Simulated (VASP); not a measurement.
Ga16HN16 (a cell with a defect), 33 atoms in the cell. The cell holds a defect, 33 atoms: a = 6.437 Å, b = 6.437 Å, c = 10.487 Å, α = 90.00°, β = 90.00°, γ = 120.00°. 

| Item | Value |
| --- | --- |
| Program | VASP 6.6.1 |
| Task | single point |
| Functional | PBE |
| Potentials or basis | VASP PAW PBE potentials, release 64 (Ga_d, N, H) |
| Cutoff | 520 eV |
| k mesh | 1 × 1 × 1, shifted |
| Occupations | gaussian, width 0.01 eV |
| Spin | no spin polarisation |
| Dipole correction | no |
| Charge | -1 |
| Further INCAR settings | LREAL = Auto; ALGO = Normal; EDIFF = 1e-06; NBANDS = 166; ISYM = -1; NELECT = 290.0 |

Potentials or basis: VASP PAW PBE potentials, release 64 (Ga_d, N, H).

The run is started by

```bash
$ cat potpaw_PBE.64/Ga_d/POTCAR potpaw_PBE.64/N/POTCAR potpaw_PBE.64/H/POTCAR > POTCAR
$ mpirun -np 1 vasp_std > vasp.out
```

Hardware: 1 thread of AMD EPYC 9R45 96-Core Processor (Zen 5), on a shared host.

Task: How long does it take, and how much memory?

Result: Run time: 2.2 min on 1 thread of AMD EPYC 9R45 96-Core Processor (Zen 5), on a shared host, peak memory 0.42 GiB. Counts: scf iterations 19, k points 1.
